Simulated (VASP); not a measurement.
Runs of VASP 6.6.1 on Pt. The structure is that of space group Pm-3m (No. 221), or close to it. The cells are those of the table. This isn't the form of Pt at room conditions, which is fcc.

| task | cell | cutoff (eV) | gap on the mesh (eV) | pressure (GPa) |
| --- | --- | --- | --- | --- |
| electric field gradients | a = 2.625 Å, angles 88.3°, 1 atom | 400 | none | (a) |
| relaxation of cell and atoms | relaxed from a = 2.628 Å, 1 atom | 500 | none | 0.0 |
| electric field gradients | a = 2.651, b = 2.651, c = 2.625 Å, 1 atom | 400 | none | -3.9 |
| single point | a = 2.625 Å, 1 atom | 500 | none | -0.4 |

Alike in all rows: level PBE; potentials or basis VASP PAW PBE potentials, release 64 (Pt); no spin polarisation; k mesh 12 × 12 × 12; smearing fermi-dirac 0.08 eV.

Fill in the values left out.

(a) -0.5.

Caveats: spin-orbit coupling is left out, which moves the levels of the heavy elements; the cell stands under tension (at least some runs).

A k mesh can miss the band edges, and the runs leave out spin-orbit coupling on Pt.

A gap of «none» marks levels without a gap at the run's occupations.

Timing: 4 timed runs behind this needed 9.8 to 32 s of wall time each, on one MPI rank of Intel Xeon (Emerald Rapids) or Intel Xeon 8481C. Of these: PBE single point, 9.8 s; PBE cell relaxation, 27 s. Launch command: `mpirun -np 1 vasp_std > vasp.out`. This isn't a like-for-like benchmark. The hosts were shared, so the times are rough.
